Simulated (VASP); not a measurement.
The system is Al3H2.

```
CELL_PARAMETERS angstrom
-2.07240 2.07240 3.65187
2.07240 -2.07240 3.65187
2.07240 2.07240 -3.65187
ATOMIC_POSITIONS crystal
Al 0.50000 0.50000 0.00000
Al 0.50000 0.00000 0.50000
Al 0.00000 0.50000 0.50000
H 0.75000 0.25000 0.50000
H 0.25000 0.75000 0.50000
```

The cell was generated, and may not be a known phase.

```yaml
Program: VASP 6.6.1
Task: relaxation of cell and atoms
Functional: PBE
Potentials_or_basis: VASP PAW PBE potentials, release 64 (Al, H)
Cutoff: 500 eV
k_mesh: 5 × 5 × 5
Occupations: gaussian, width 0.2 eV
Spin: no spin polarisation
```

At the start: pressure 40.1 GPa; volume 12.55 Å³/atom.

Q: How do energy, volume and symmetry change on relaxing?

A: Over 5 steps the energy falls by 796.1 meV/atom and the volume is 18.16 Å³/atom (+44.8 %); space group I4/mmm (No. 139, to 0.1 Å) before and after.

Step by step:
| step | energy change (eV) | largest force (eV/Å) | pressure (GPa) | volume (Å³) |
| --- | --- | --- | --- | --- |
| 1 | 0.0000 | 0.0000 | 40.12 | 62.74 |
| 2 | -3.9503 | 0.0000 | -1.27 | 94.51 |
| 3 | -3.9504 | 0.0000 | -0.84 | 93.47 |
| 4 | -3.9741 | 0.0000 | -0.25 | 91.96 |
| 5 | -3.9806 | 0.0000 | 0.23 | 90.82 |

Final structure:
```
CELL_PARAMETERS angstrom
-2.53245 2.53245 3.54016
2.53245 -2.53245 3.54016
2.53245 2.53245 -3.54016
ATOMIC_POSITIONS crystal
Al 0.50000 0.50000 0.00000
Al 0.50000 0.00000 0.50000
Al 0.00000 0.50000 0.50000
H 0.75000 0.25000 0.50000
H 0.25000 0.75000 0.50000
```

Caveat: the volume moved by over 15 % at a fixed basis, so the end points are rough.

The PBE cell relaxation behind this (5 atoms in its input) took 68 s on one MPI rank of Intel Xeon 8481C. Launch command: `mpirun -np 1 vasp_std > vasp.out`. The host was shared, so the time is rough.
